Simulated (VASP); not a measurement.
## Li2O: band structure with AM05

Li2O:

```
CELL_PARAMETERS angstrom
0.00000 2.32685 2.32685
2.32685 0.00000 2.32685
2.32685 2.32685 0.00000
ATOMIC_POSITIONS crystal
O 0.00000 0.00000 0.00000
Li 0.25000 0.25000 0.25000
Li 0.75000 0.75000 0.75000
```

```yaml
Program: VASP 6.6.1
Task: band structure
Functional: AM05
Potentials_or_basis: VASP PAW PBE potentials, release 64 (O, Li_sv)
Cutoff: 800 eV
k_mesh: 10 × 10 × 10
Occupations: gaussian, width 0.03 eV
Spin: no spin polarisation
Tolerance_level: standard
Purpose: bands
Route: fixed density (ICHARG 11)
Further_INCAR_settings: ALGO = Normal; EDIFF = 1e-07; NBANDS = 29
```

```
Band gap on the k mesh  : 4.86 eV (least direct gap 5.11 eV)
Band gap along the path : 4.86 eV (least direct gap 5.11 eV)
```

Levels at the corners of the path, in eV from the valence-band top:
| point | band 4 | band 5 | band 6 | band 7 | band 8 | band 9 |
| --- | --- | --- | --- | --- | --- | --- |
| Γ | 0.00 | 0.00 | 0.00 | 5.11 | 11.71 | 11.71 |
| X | -1.58 | -1.35 | -1.35 | 4.86 | 13.26 | 13.26 |
| X | -1.58 | -1.35 | -1.35 | 4.86 | 13.26 | 13.26 |
| W | -1.79 | -1.46 | -1.46 | 7.02 | 10.22 | 13.83 |
| W | -1.79 | -1.46 | -1.46 | 7.02 | 10.22 | 13.83 |
| K | -1.98 | -1.49 | -1.06 | 6.41 | 11.36 | 13.04 |
| K | -1.98 | -1.49 | -1.06 | 6.41 | 11.36 | 13.04 |
| Γ | 0.00 | 0.00 | 0.00 | 5.11 | 11.71 | 11.71 |
| Γ | 0.00 | 0.00 | 0.00 | 5.11 | 11.71 | 11.71 |
| L | -2.73 | -0.44 | -0.44 | 9.00 | 9.61 | 11.86 |
| L | -2.73 | -0.44 | -0.44 | 9.00 | 9.61 | 11.86 |
| U | -1.98 | -1.49 | -1.06 | 6.41 | 11.36 | 13.04 |
| U | -1.98 | -1.49 | -1.06 | 6.41 | 11.36 | 13.04 |
| W | -1.79 | -1.46 | -1.46 | 7.02 | 10.22 | 13.83 |
| W | -1.79 | -1.46 | -1.46 | 7.02 | 10.22 | 13.83 |
| L | -2.73 | -0.44 | -0.44 | 9.00 | 9.61 | 11.86 |
| L | -2.73 | -0.44 | -0.44 | 9.00 | 9.61 | 11.86 |
| K | -1.98 | -1.49 | -1.06 | 6.41 | 11.36 | 13.04 |
| U | -1.98 | -1.49 | -1.06 | 6.41 | 11.36 | 13.04 |
| X | -1.58 | -1.35 | -1.35 | 4.86 | 13.26 | 13.26 |

It took 2.2 min on 1 thread of Intel(R) Xeon(R) 6975P-C (Granite Rapids) (shared host), peak memory 0.38 GiB.

Caveat: the log is that of the step along the path at fixed density, whose energy, stress, charges and moments have no meaning.
